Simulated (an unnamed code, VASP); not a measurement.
Pt: VASP beside the unnamed code

```
Pt
1.0
     0.00000    1.99282    1.99282
     1.99282    0.00000    1.99282
     1.99282    1.99282    0.00000
Pt
1
Cartesian
  0.0000 0.0000 0.0000
```

Alike in both runs: functional revPBE; k mesh 14 × 14 × 14; occupations fermi-dirac, width 0.05 eV; collinear spin.

The unnamed code relaxed the structure, and its values are those at the end. VASP's run is a single point on that final structure, the one shown.

|  | VASP | unnamed code |
| --- | --- | --- |
| version | VASP 6.6.1 | unnamed code |
| potentials or method | VASP PAW PBE potentials, release 64 (Pt) | plane waves (420 eV) with PAW, scalar-relativistic |
| plane-wave cutoff (eV) | 520 | 420 |
| valence electrons in the cell | 10 | 18 |

VASP gave:

```
pressure (GPa)           : -0.5
net moment per atom (μB) : 0.00
```

**Question.** Which values does the unnamed code return?

**Answer.** Pressure (GPa): 0.0; net moment per atom (μB): 0.00.

VASP's potentials were made for PBE, not for revPBE. The functional is the same, so the differences come from potentials, cutoffs and numerics. VASP's potentials hold 10 valence electrons a cell and the unnamed code's 18, so a difference there can come from the potentials and not from the codes. The unnamed code's warnings: seeded moment not kept.

Spin-orbit coupling is off throughout.
